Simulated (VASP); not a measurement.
A run of VASP 6.6.1:

File INCAR:

```
SYSTEM = AlNi3
PREC     = Accurate       ! precision mode
ENCUT    = 520            ! plane-wave cutoff, eV
EDIFF    = 1E-7           ! SCF threshold, eV
ISMEAR   = -1             ! smearing method
SIGMA    = 0.05           ! smearing width, eV
LREAL    = .FALSE.        ! projectors in reciprocal space
LASPH    = .TRUE.         ! aspherical terms in the spheres
NELM     = 150            ! most SCF steps
ALGO     = Normal         ! electronic algorithm
ISIF     = 2              ! what is computed and relaxed
LWAVE    = .FALSE.        ! write WAVECAR
LCHARG   = .FALSE.        ! write CHGCAR
ISPIN    = 2              ! spin polarisation
MAGMOM   = 1 1 1 0        ! initial moments
LORBIT   = 11             ! projections on sites
LMAXMIX  = 4              ! l up to which the mixer works
GGA      = RP             ! functional
IVDW     = 12             ! dispersion correction
NBANDS   = 28             ! bands
```

The input KPOINTS:

```
Automatic mesh
0
G
  8 8 8
  0 0 0
```

POSCAR

```
AlNi3
1.0
    3.4038820063      0.0000000000      0.0000000000
    0.0000000000      3.4038820063      0.0000000000
    0.0000000000      0.0000000000      3.4038820063
Ni Al
3 1
Direct
    0.5000000000      0.5000000000      0.0000000000
    0.5000000000      0.0000000000      0.5000000000
    0.0000000000      0.5000000000      0.5000000000
    0.0000000000      0.0000000000      0.0000000000
```

Potentials or basis: VASP PAW PBE potentials, release 64 (Ni, Al).

Run with:

```sh
$ cat potpaw_PBE.64/Ni/POTCAR potpaw_PBE.64/Al/POTCAR > POTCAR
$ mpirun -np 1 vasp_std > vasp.out
```

Hardware: 1 thread of Intel(R) Xeon(R) 6975P-C (Granite Rapids) (shared host).

How long does it take, and how much memory?

Run time: 55 s on 1 thread of Intel(R) Xeon(R) 6975P-C (Granite Rapids), on a shared host, peak memory 0.21 GiB. Counts: scf iterations 18, k points 35.
